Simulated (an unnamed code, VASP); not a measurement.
KI in VASP and in the unnamed code

```xyz
2
Lattice="0.0000 3.5443 3.5443 3.5443 0.0000 3.5443 3.5443 3.5443 0.0000" Properties=species:S:1:pos:R:3 pbc="T T T"
K     0.0000    0.0000    0.0000
I     3.5443    3.5443    3.5443
```

Alike in both runs: task single point; functional HSE06; k mesh 4 × 4 × 4; no spin polarisation.

```csv
,VASP,unnamed code
version,VASP 6.6.1,unnamed code
potentials or method,"VASP PAW PBE potentials, release 64 (K_sv, I)","plane waves, PAW"
plane-wave cutoff (eV),520,420
occupations,"gaussian, width 0.01 eV",fixed
valence electrons in the cell,16,26
```

```csv
,VASP,unnamed code,unnamed code less VASP
gap on the k mesh at the Fermi level (eV),4.93,4.94,+0.011
pressure (GPa),0.3,0.3,-0.01
```

VASP's potentials hold 16 valence electrons a cell and the unnamed code's 26, so a difference there can come from the potentials and not from the codes. The unnamed code's warnings: stress exchange threshold loose, stress scf threshold loose.

Neither program's run includes spin-orbit coupling.

Cost of the runs:

|  | VASP | unnamed code |
| --- | --- | --- |
| wall time | not given | 14 s |
| run on | 1 core | 4 threads |
| processor | Intel Xeon Platinum 8559C (Emerald Rapids) | Arm Neoverse N1 |
| launch command | `mpirun -np 1 vasp_std > vasp.out` | `dft run input.yaml --threads 4 --pin off --max-ram 3686MiB --backend cpu --events-out ev --progress --plain --runs-dir out` |

Each time is that of a single run on a host shared with other jobs, which can slow it. A time includes anything else that the run computed. The unnamed code was a development build. These times show the scale of the cost.
